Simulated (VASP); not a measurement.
Input of a VASP 6.6.1 run:

File INCAR:

```
PREC = Accurate
ENCUT = 520
EDIFF = 1E-6
ISMEAR = -1
SIGMA = 0.1
LREAL = F
LASPH = T
NELM = 100
ALGO = Normal
ISIF = 2
LWAVE = F
LCHARG = F
GGA = CA
NBANDS = 16
```

File KPOINTS:

```
regular mesh
0
Gamma
  9 9 9
```

The input POSCAR:

```
LiPb
1.0
    2.3108804919      1.3341874756      1.8870511106
   -2.3108804919      1.3341874756      1.8870511106
    0.0000000000     -2.6683749466      1.8870511139
Li Pb
1 1
Direct
    0.5000000000      0.5000000000      0.5000000000
    0.0000000000      0.0000000000      0.0000000000
```

Potentials or basis: VASP PAW LDA potentials, release 64 (Li_sv, Pb_d).

Command:

```bash
$ cat potpaw_LDA.64/Li_sv/POTCAR potpaw_LDA.64/Pb_d/POTCAR > POTCAR
$ mpirun -np 1 vasp_std > vasp.out
```

Problem. Predict the band gap on the k mesh.

Solution. Zero (an odd number of electrons rules out a gap without spin polarisation).

Caveat: spin-orbit coupling is left out, which moves the levels of the heavy elements.

The LDA single point behind this (2 atoms in its input) took 14 s on one MPI rank of Intel Xeon Platinum 8259CL (Skylake/Cascade Lake). The host was shared, so the time is rough.
